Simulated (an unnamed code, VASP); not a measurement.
**B2AsN in VASP and in the unnamed code**

POSCAR

```
B2AsN
1.0
    2.9886495489     -0.0406456339      0.0000000000
   -0.0406456339      2.9886495489      0.0000000000
    0.0000000000      0.0000000000      4.2744726806
N B As
1 2 1
Direct
    0.0000000000      0.0000000000      0.0000000000
    0.0000000000      0.5000000000      0.8014307153
    0.5000000000      0.0000000000      0.1985692847
    0.5000000000      0.5000000000      0.5000000000
```

The input INCAR.step1:

```
SYSTEM = B2AsN
PREC = Accurate ; ENCUT = 520
EDIFF = 1E-5 ; ISMEAR = -1
SIGMA = 0.02 ; LREAL = .FALSE.
LASPH = .TRUE. ; NELM = 100
ALGO = Normal ; ISIF = 2
LWAVE = .TRUE. ; NBANDS = 16
GGA = PE
```

The input INCAR.step2:

```
SYSTEM = B2AsN
PREC = Accurate ; ENCUT = 520
EDIFF = 1E-6 ; ISMEAR = -1
SIGMA = 0.02 ; LREAL = .FALSE.
LASPH = .TRUE. ; NELM = 100
ALGO = Normal ; ISIF = 2
LWAVE = .FALSE. ; LCHARG = .TRUE.
GGA = PE ; LHFCALC = .TRUE.
HFSCREEN = 0.2079 ; PRECFOCK = Normal
LELF = .TRUE. ; LVHAR = .TRUE.
NBANDS = 16 ; ISTART = 1
```

The input KPOINTS:

```
Automatic mesh
0
G
  6 6 4
  0 0 0
```

Input for the unnamed code:

```yaml
crystal:
  lattice:
    - [2.9886495489, -0.0406456339, 0.0]
    - [-0.0406456339, 2.9886495489, 0.0]
    - [0.0, 0.0, 4.2744726806]
  atoms:
    - { symbol: "N", position: [0.0, 0.0, 0.0] }
    - { symbol: B, position: [0.0, 0.5, 0.8014307153] }
    - { symbol: As, position: [0.5, 0.5, 0.5] }
    - { symbol: B, position: [0.5, 0.0, 0.1985692847] }
kpoints:
  mp_grid: { grid: [6, 6, 4] }
  band_path:
    path:
      - [0.0, 0.0, 0.0]
      - [0.0, 0.5, 0.0]
      - [0.5, 0.5, 0.0]
      - [0.0, 0.0, 0.5]
      - [0.0, 0.5, 0.5]
      - [0.5, 0.5, 0.5]
      - [-0.023763, 0.020508, 0.0]
      - [0.0, 0.0, -0.060221]
    npoints: 1
hamiltonian:
  xc: hse06
scf:
  occupations: { method: fermi_dirac, width: 0.02 }
  n_extra_bands: 5
output:
  forces: true
  stress: true
  eigenvalues: true
```

Change from the starting cell: shear_xy strain -2.7%.

Alike in both runs: task single point; functional HSE06; k mesh 6 × 6 × 4; occupations fermi-dirac, width 0.02 eV; no spin polarisation.

```csv
,VASP,unnamed code
version,VASP 6.6.1,unnamed code
potentials or method,"VASP PAW PBE potentials, release 64 (N, B, As)","plane waves, PAW"
plane-wave cutoff (eV),520,420
valence electrons in the cell,16,26
```

VASP gave:

- pressure (GPa): -2.1
- rms of the force components (eV/Å): 0.091

Task: Estimate the unnamed code's values.

Result: Pressure (GPa): -2.3; rms of the force components (eV/Å): 0.081.

VASP's potentials hold 16 valence electrons a cell and the unnamed code's 26, so a difference there can come from the potentials and not from the codes. The unnamed code's warnings: stress exchange threshold loose, stress scf threshold loose.

Run times:

|  | VASP | unnamed code |
| --- | --- | --- |
| wall time | not given | 70 s |
| run on | 1 core | 4 threads |
| processor | Intel Xeon Platinum 8259CL (Skylake/Cascade Lake) | Arm Neoverse N1 |
| launch command | `mpirun -np 1 vasp_std > vasp.out` | `dft run input.yaml --threads 4 --pin off --max-ram 3686MiB --backend cpu --events-out ev --progress --plain --runs-dir out` |

Each run was timed once on a shared host, so it is rough. A run may also have computed things that aren't shown. The unnamed code was a development build. These times show the scale of the cost.
